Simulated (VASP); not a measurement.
AcC, 2 atoms in the cell. It takes space group F-43m (No. 216, cubic). Conventional cell: a = 6.026 Å, b = 6.026 Å, c = 6.026 Å, α = 90.00°, β = 90.00°, γ = 90.00°. Within 3.4 Å of Ac (site symmetry -43m) lie 4 C at 2.61 Å. C (site symmetry -43m) has 4 Ac at 2.61 Å within 3.4 Å. 

```yaml
Program: VASP 6.6.1
Task: single point
Functional: PBE
Potentials_or_basis: VASP PAW PBE potentials, release 64 (Ac, C)
Cutoff: 600 eV
k_mesh: 12 × 12 × 12
Occupations: gaussian, width 0.1 eV
Spin: no spin polarisation
Dipole_correction: no
Further_INCAR_settings: ALGO = Normal; EDIFF = 1e-06; NBANDS = 14
```

Potentials or basis: VASP PAW PBE potentials, release 64 (Ac, C).

Launch:

```bash
$ cat potpaw_PBE.64/Ac/POTCAR potpaw_PBE.64/C/POTCAR > POTCAR
$ mpirun -np 1 vasp_std > vasp.out
```

Hardware: 1 thread of Intel(R) Xeon(R) 6975P-C (Granite Rapids), with other jobs on the host.

Q: How long does it take, and how much memory?

A: It took 32 s on 1 thread of Intel(R) Xeon(R) 6975P-C (Granite Rapids), with other jobs on the host, peak memory 0.27 GiB. Counts: scf iterations 14, k points 72.
